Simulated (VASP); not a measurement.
HgW:

```
Hg W
1.0
     1.75634    3.04206    0.00000
    -1.75634    3.04206    0.00000
     0.00000    0.00000    3.43975
Hg W
1 1
Direct
  0.00000 0.00000 0.00000
  0.33330 0.33340 0.50000
```

| Property | Result |
| --- | --- |
| Program | VASP 6.6.1 |
| Task | relaxation of cell and atoms |
| Functional | LDA |
| Potentials or basis | VASP PAW LDA potentials, release 64 (Hg, W_sv) |
| Cutoff | 600 eV |
| k mesh | 11 × 11 × 10 |
| Occupations | gaussian, width 0.0628 eV |
| Spin | no spin polarisation |

At the start: pressure 9.7 GPa; volume 18.38 Å³/atom.

**Question.** Where does the relaxation end?

**Answer.** Over 13 steps the energy falls by 1016.1 meV/atom and the volume is 17.29 Å³/atom (-5.9 %); space group P-6m2 (No. 187, to 0.1 Å) before and after.

Step by step:
```csv
step,energy change (eV),largest force (eV/Å),pressure (GPa),volume (Å³)
1,0.0000,0.0019,9.72,36.76
2,-0.0038,0.0008,-16.63,42.90
3,-0.1332,0.0001,-6.06,39.68
4,-0.5282,0.0011,-10.82,39.61
5,-1.8846,0.0003,-14.18,37.38
6,-1.8921,0.0001,13.78,32.92
7,-2.0231,0.0001,-2.27,35.01
8,-2.0232,0.0001,-1.96,34.96
9,-2.0314,0.0004,-0.78,34.72
10,-2.0321,0.0006,-0.24,34.62
11,-2.0321,0.0006,-0.28,34.62
12,-2.0321,0.0007,0.16,34.56
13,-2.0322,0.0007,0.06,34.58
```

Final structure:
```
Hg W
1.0
     1.44275    2.49891    0.00000
    -1.44642    2.50103    0.00000
     0.00000    0.00000    4.78750
Hg W
1 1
Direct
  0.99996 0.00008 0.00000
  0.33334 0.33332 0.50000
```

Caveat: a cell axis changed by over 15 % at a fixed basis, so the end point is rough.

Run time: the LDA cell relaxation behind this (2 atoms in its input) took 26 min (wall time) on one MPI rank of Intel Xeon Platinum 8259CL (Skylake/Cascade Lake). Command: `mpirun -np 1 vasp_std > vasp.out`. The host was shared, so the time is rough.
